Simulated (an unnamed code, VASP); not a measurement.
## PF2: VASP beside the unnamed code

The input INCAR:

```
SYSTEM = PF2
PREC = Accurate
ENCUT = 520
EDIFF = 1E-6
ISMEAR = 0
SIGMA = 0.1
LREAL = .FALSE.
LASPH = .TRUE.
NELM = 80
ALGO = Normal
ISIF = 2
LWAVE = .FALSE.
LCHARG = .TRUE.
GGA = PE
IVDW = 12
LELF = .TRUE.
LVHAR = .TRUE.
NBANDS = 16
```

KPOINTS

```
Automatic mesh
0
G
  12 12 2
  0 0 0
```

Contents of POSCAR:

```
PF2
1.0
    2.3031182100      0.0000000000      0.0000000000
   -1.1515591000      1.9945588700      0.0000000000
    0.0000000000      0.0000000000     12.5383331800
P F
1 2
Direct
    0.0000000000      0.0000000000      0.0000000000
    0.3333333300      0.6666666700      0.0894929800
    0.3333333300      0.6666666700      0.9105070200
```

Input for the unnamed code:

```yaml
crystal:
  lattice:
    - [2.30311821, 0.0, 0.0]
    - [-1.1515591, 1.99455887, 0.0]
    - [0.0, 0.0, 12.53833318]
  atoms:
    - { symbol: P, position: [0.0, 0.0, 0.0] }
    - { symbol: F, position: [0.33333333, 0.66666667, 0.08949298] }
    - { symbol: F, position: [0.33333333, 0.66666667, 0.91050702] }
basis:
  ecutwfc: 420
kpoints:
  mp_grid: { grid: [12, 12, 2] }
hamiltonian:
  xc: pbe
  dispersion: d3bj
scf:
  occupations: { method: gaussian, width: 0.1 }
  lower_state_search: "off"
output:
  forces: true
  stress: true
  eigenvalues: true
```

Change from the starting cell: species swapped into the MoS2 type (P-6m2, No. 187).

Alike in both runs: task single point; functional PBE; dispersion D3(BJ); k mesh 12 × 12 × 2; occupations gaussian, width 0.1 eV; no spin polarisation.

|  | VASP | unnamed code |
| --- | --- | --- |
| version | VASP 6.6.1 | unnamed code |
| potentials or method | VASP PAW PBE potentials, release 64 (P, F) | scalar-relativistic, plane waves, PAW |
| plane-wave cutoff (eV) | 520 | 420 |
| valence electrons in the cell | 19 | 19 |

|  | VASP | unnamed code | unnamed code less VASP |
| --- | --- | --- | --- |
| gap on the k mesh at the Fermi level (eV) | none | none | - |
| rms of the force components (eV/Å) | 7.354 | 7.341 | -0.0131 |

Atom by atom the forces differ by 0.013 eV/Å (rms over components). A gap of «none» marks a metal or a gap that the smearing closes.

Noted on VASP's run: the cell as given lies far from equilibrium.

Cost of the runs:

|  | VASP | unnamed code |
| --- | --- | --- |
| wall time | not given | 3.1 s |
| run on | 1 core | 1 thread |
| processor | Intel Xeon Platinum 8259CL (Skylake/Cascade Lake) | Intel Xeon at 2.7 GHz |
| launch command | `mpirun -np 1 vasp_std > vasp.out` | `dft run input.yaml --threads 1 --pin off --max-ram 2560MiB --backend cpu --events-out ev --progress --plain --runs-dir out` |

Each run was timed once on a host shared with other jobs, which can slow it. A time includes anything else that the run computed. The unnamed code was a development build.
